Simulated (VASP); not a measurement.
Runs of VASP 6.6.1 on BiW (rocksalt type). The structure is that of space group Fm-3m (No. 225), or close to it. The cells are those of the table. 

| task | cell | cutoff (eV) | gap on the mesh (eV) | pressure (GPa) |
| --- | --- | --- | --- | --- |
| single point | a = 3.771 Å, angles 60.0°, 2 atoms | 520 | none | 38.3 |
| relaxation of cell and atoms | relaxed to 38 GPa from a = 3.771 Å, angles 60.0°, 2 atoms | 600 | none | 38.0 |
| relaxation of cell and atoms | relaxed to 38 GPa from a = 3.769 Å, angles 60.0°, 2 atoms | 600 | none | 38.0 |
| single point | a = 3.770 Å, angles 60.0°, 2 atoms | 520 | none | (a) |

Alike in all rows: level PBE; potentials or basis VASP PAW PBE potentials, release 64 (W_sv, Bi_d); no spin polarisation; k mesh 12 × 12 × 12; smearing fermi-dirac 0.1 eV.

Problem. Fill in the values left out.

Solution. (a) 38.4.

Caveats: spin-orbit coupling is left out, which moves the levels of the heavy elements; the cell stands under pressure (at least some runs); the cell is relaxed towards a set pressure, so the run minimises the enthalpy, not the energy (at least some runs).

A k mesh can miss the band edges, and the runs leave out spin-orbit coupling on Bi, W.

A gap of «none» marks levels without a gap at the run's occupations.

Wall-clock times with 2 atoms in the input: PBE single point (2 runs), 36 s each; PBE cell relaxation (2 runs), 95 to 97 s each. They ran on one MPI rank of Intel Xeon Platinum 8259CL (Skylake/Cascade Lake). Launch command: `mpirun -np 1 vasp_std > vasp.out`. This isn't a like-for-like benchmark. The hosts were shared with other jobs.
